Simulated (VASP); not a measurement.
Here is a VASP 6.6.1 calculation.

File INCAR:

```
PREC = Accurate ; ENCUT = 520
EDIFF = 1E-6 ; ISMEAR = -1
SIGMA = 0.02 ; LREAL = Auto
LASPH = T ; NELM = 120
ALGO = Normal ; ISIF = 2
LWAVE = F ; LCHARG = F
GGA = PE ; NBANDS = 72
GGA_COMPAT = F
```

KPOINTS

```
Automatic mesh
0
Gamma
  1 1 1
```

File POSCAR:

```
H23C2NO10
1.0
    7.2873620000      0.0000000000      0.0000000000
    0.0000000000      7.2873620000      0.0000000000
    0.0000000000      0.0000000000      7.2873620000
O H C N
10 23 2 1
Direct
    0.6989086037      0.2279837340      0.6883423659
    0.6240941509      0.9961903910      0.3829369256
    0.6544206257      0.4765784930      0.1917566329
    0.3089320937      0.2269133879      0.2075373777
    0.1248599973      0.2759434758      0.5149737312
    0.8694778714      0.1591659643      0.1755367717
    0.7956514305      0.6649182516      0.5447375882
    0.1105063808      0.5776713165      0.0550404934
    0.4797620867      0.4599057931      0.8703286594
    0.4193835849      0.8674606806      0.0718504172
    0.7996995346      0.2848218601      0.6275796372
    0.6280461983      0.1568331586      0.5975001654
    0.7300309769      1.0456595953      0.3062836730
    0.6520192080      0.8880305383      0.4524819818
    0.5855891336      0.4603586318      0.0738401633
    0.5949340790      0.4068962129      0.2866332151
    0.2397849867      0.3279513218      0.1440164493
    0.3530358448      0.1358790739      0.1080775183
    0.2036813870      0.2148514099      0.4266290051
    0.0831988311      0.1657389876      0.5781790448
    0.8048865968      0.2763414251      0.1455121895
    0.9839911891      0.2019111991      0.2268447759
    0.9048816293      0.7361237166      0.5634000342
    0.8460125900      0.5640587088      0.4613191989
    0.2080313836      0.6696387527      0.0784097181
    0.0097977842      0.6351132275     -0.0049812264
    0.3612967216      0.4048104101      0.8487159002
    0.5643194341      0.3883435460      0.7927560069
    0.4883248561      0.8266914694     -0.0367073846
    0.5073578066      0.9120996048      0.1620064984
    0.3776538067      0.7029292630      0.3230249849
    0.4935119183      0.6650554755      0.5352554189
    0.2977209037      0.5322913834      0.4896147605
    0.3559312684      0.6676627290      0.4712679293
    0.2323062859      0.7865260433      0.5709336245
    0.1233642572      0.8760234499      0.6437857760
```

Potentials or basis: VASP PAW PBE potentials, release 64 (O, H, C, N).

Launch:

```bash
$ cat potpaw_PBE.64/O/POTCAR potpaw_PBE.64/H/POTCAR potpaw_PBE.64/C/POTCAR potpaw_PBE.64/N/POTCAR > POTCAR
$ mpirun -np 1 vasp_gam > vasp.out
```

**Question.** Estimate the pressure.

**Answer.** 0.5 GPa.

**Question.** Estimate the largest force.

**Answer.** 2.365 eV/Å.

Stress tensor (GPa, compression positive):
```
 1.80  0.53  0.13
 0.53 -0.13 -0.71
 0.13 -0.71 -0.08
```

Caveat: the k points lie up to 0.86 Å⁻¹ apart.

The PBE single point behind this (36 atoms in its input) needed 60 s (wall time) on one MPI rank of Intel Xeon 8481C. The host was shared with other jobs, which can slow a run.
